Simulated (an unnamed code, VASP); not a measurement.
**Te2Pt in VASP and in the unnamed code**

The input INCAR:

```
ALGO = Normal
DIPOL = 0.5 0.5 0.401
EDIFF = 1E-6
ENCUT = 400
GGA = RE
GGA_COMPAT = False
IDIPOL = 3
ISIF = 2
ISMEAR = 0
IVDW = 12
LASPH = True
LCHARG = False
LDAU = True
LDAUJ = 0 0
LDAUL = -1 2
LDAUPRINT = 1
LDAUTYPE = 2
LDAUU = 0 6
LDIPOL = True
LMAXMIX = 4
LREAL = False
LWAVE = False
NBANDS = 31
NELM = 200
NELMDL = -8
PREC = Accurate
SIGMA = 0.05
```

Contents of KPOINTS:

```
k-points
0
Gamma
  9 9 1
```

The input POSCAR:

```
Te2Pt
1.0
    3.9734936308      0.0000000000      0.0000000000
   -1.9867468154      3.4411464260      0.0000000000
    0.0000000000      0.0000000000     23.1334672236
Te Pt
4 2
Direct
    0.6666666667      0.3333333333      0.1945233698
    0.3333333333      0.6666666667      0.3162834841
    0.8333333333      0.6666666667      0.4861672270
    1.1666666667      0.3333333333      0.6079273413
    0.0000000000      0.0000000000      0.2554034269
    1.5000000000      1.0000000000      0.5470472842
```

Input for the unnamed code:

```yaml
crystal:
  lattice:
    - [3.9734936308, 0.0, 0.0]
    - [-1.9867468154, 3.441146426, 0.0]
    - [0.0, 0.0, 23.1334672236]
  atoms:
    - { symbol: Te, position: [0.6666666667, 0.3333333333, 0.1945233698] }
    - { symbol: Pt, position: [0.0, 0.0, 0.2554034269] }
    - { symbol: Te, position: [0.3333333333, 0.6666666667, 0.3162834841] }
    - { symbol: Te, position: [0.8333333333, 0.6666666667, 0.486167227] }
    - { symbol: Pt, position: [1.5, 1.0, 0.5470472842] }
    - { symbol: Te, position: [1.1666666667, 0.3333333333, 0.6079273413] }
basis:
  ecutwfc: 420
  xc_grid: 1
kpoints:
  mp_grid: { grid: [9, 9, 1] }
hamiltonian:
  xc: revpbe
  pseudopotentials: { kind: paw, paw: { folder: soft_1 } }
  dispersion: d3bj
  hubbard: { sites: [{ species: Pt, l: d, u_eff: 6.0 }], double_counting: fll }
scf:
  occupations: { method: gaussian, width: 0.05 }
output:
  forces: true
  eigenvalues: true
efield:
  axis: 3
  dipole_correction: true
  ramp_width: 0.04
```

Alike in both runs: task single point; functional revPBE; dispersion D3(BJ); k mesh 9 × 9 × 1; occupations gaussian, width 0.05 eV; no spin polarisation; Hubbard terms Pt d U = 6.0 eV.

|  | VASP | unnamed code |
| --- | --- | --- |
| version | VASP 6.6.1 | unnamed code |
| potentials or method | VASP PAW PBE potentials, release 64 (Te, Pt) | scalar-relativistic, plane waves, PAW |
| plane-wave cutoff (eV) | 400 | 420 |
| valence electrons in the cell | 44 | 100 |

```csv
,VASP,unnamed code,unnamed code less VASP
gap on the k mesh at the Fermi level (eV),0.27,0.28,+0.005
rms of the force components (eV/Å),0.114,0.080,-0.0342
```

VASP's potentials were made for PBE, not for revPBE. The programs project onto different local orbitals, so the same U acts differently, and such runs can settle in different states. VASP's potentials hold 44 valence electrons a cell and the unnamed code's 100, so a difference there can come from the potentials and not from the codes.

Spin-orbit coupling is off throughout.

Run times:

- unnamed code: 11 s of wall time on 2 threads of an AMD EPYC 9R45 (Zen 5), started by `dft run input.yaml --threads 2 --pin off --max-ram 6144MiB --backend cpu --events-out ev --progress --plain --runs-dir out`.

Each time is that of a single run on a host shared with other jobs, which can slow it. A run may also have computed things that aren't shown. The unnamed code was a development build.
